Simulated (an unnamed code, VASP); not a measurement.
# One calculation of Cu2SiO3, two programs

```xyz
6
Lattice="3.5509 0.0000 0.0000 -1.7754 3.0752 0.0000 0.0000 0.0000 5.5739" Properties=species:S:1:pos:R:3 pbc="T T T"
Cu    1.7754    1.0251    1.6250
Cu    1.7754    1.0251    3.9489
Si    0.0000    0.0000    0.0000
O     0.0000    0.0000    2.7870
O     0.0000    2.0501    0.0000
O     0.0000    2.0501    2.7870
```

Alike in both runs: task single point; functional r2SCAN; dispersion rVV10; k mesh 12 × 12 × 6; occupations fermi-dirac, width 0.03 eV; no spin polarisation.

```csv
,VASP,unnamed code
version,VASP 6.6.1,unnamed code
potentials or method,"VASP PAW PBE potentials, release 64 (Cu, Si, O)","plane waves, PAW"
plane-wave cutoff (eV),520,500
valence electrons in the cell,44,60
```

```tsv
	VASP	unnamed code	unnamed code less VASP
pressure (GPa)	0.3	0.0	-0.34
traceless stress, the component that is largest in VASP (GPa)	-0.20	-0.05	+0.148
rms of the force components (eV/Å)	0.006	0.001	-0.0053
```

VASP's potentials were made for PBE, not for r2SCAN. Atom by atom the forces differ by 0.007 eV/Å (rms over components). VASP's potentials hold 44 valence electrons a cell and the unnamed code's 60, so a difference there can come from the potentials and not from the codes.

Run times:

|  | VASP | unnamed code |
| --- | --- | --- |
| wall time | not given | 8.7 s |
| run on | 1 core | 2 threads |
| processor | Intel Xeon Platinum 8259CL (Skylake/Cascade Lake) | AMD EPYC 9R45 (Zen 5) |
| launch command | `mpirun -np 1 vasp_std > vasp.out` | `dft run input.yaml --threads 2 --pin off --max-ram 2211MiB --backend cpu --events-out ev --progress --plain --runs-dir out` |

Each run was timed once on a shared host, so it is rough. A run may also have computed things that aren't shown. The unnamed code was a development build. These times show the scale of the cost.
